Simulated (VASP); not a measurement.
Write the native input for VASP 6.6.1 that does the following.

```yaml
Task: relaxation of cell and atoms
Functional: PBEsol
Potentials_or_basis: VASP PAW PBE potentials, release 64 (Sr_sv)
Cutoff: 600 eV
k_mesh: 12 × 12 × 12
Occupations: fermi-dirac, width 0.15 eV
Spin: no spin polarisation
Dipole_correction: no
Further_INCAR_settings: ALGO = Normal; EDIFF = 1e-06; IBRION = 2; EDIFFG = -0.001; NSW = 80; ISIF = 3
```

The structure of Sr lies in POSCAR:

```
Sr
1.0
    0.0000000000      2.9584257833      2.9584257833
    2.9584257833      0.0000000000      2.9584257833
    2.9584257833      2.9584257833      0.0000000000
Sr
1
Direct
    0.0000000000      0.0000000000      0.0000000000
```

The input as run:

INCAR

```
PREC = Accurate
ENCUT = 600
EDIFF = 1E-6
ISMEAR = -1
SIGMA = 0.15
LREAL = False
LASPH = True
NELM = 100
ALGO = Normal
ISIF = 3
LWAVE = False
LCHARG = False
GGA = PS
IBRION = 2
NSW = 80
EDIFFG = -0.001
```

KPOINTS

```
regular mesh
0
Gamma
  12 12 12
```

Potentials or basis: VASP PAW PBE potentials, release 64 (Sr_sv).

Run with:

```console
$ cat potpaw_PBE.64/Sr_sv/POTCAR > POTCAR
$ mpirun -np 1 vasp_std > vasp.out
```

Results of the run:

| Property | Result |
| --- | --- |
| Relaxed volume | 52.51 Å³/atom |
| Relaxed cell | a = 4.203 Å, b = 4.203 Å, c = 4.203 Å, α = 60.00°, β = 60.00°, γ = 60.00° |
| Space group after relaxing (to 0.1 Å) | Fm-3m (No. 225) |
| Energy gained by relaxing | 0.3 meV/atom |
| Ionic steps | 8 |
| Pressure after relaxing | 0.0 GPa |
| Band gap on the k mesh | zero (bands 5 and 6 overlap by 0.02 eV) |

Caveat: the PAW data sets were made with another functional, which shifts forces and pressure a little.

Run time: 2.5 min on 1 thread of Intel Xeon 8259CL (shared host), peak memory 0.23 GiB.
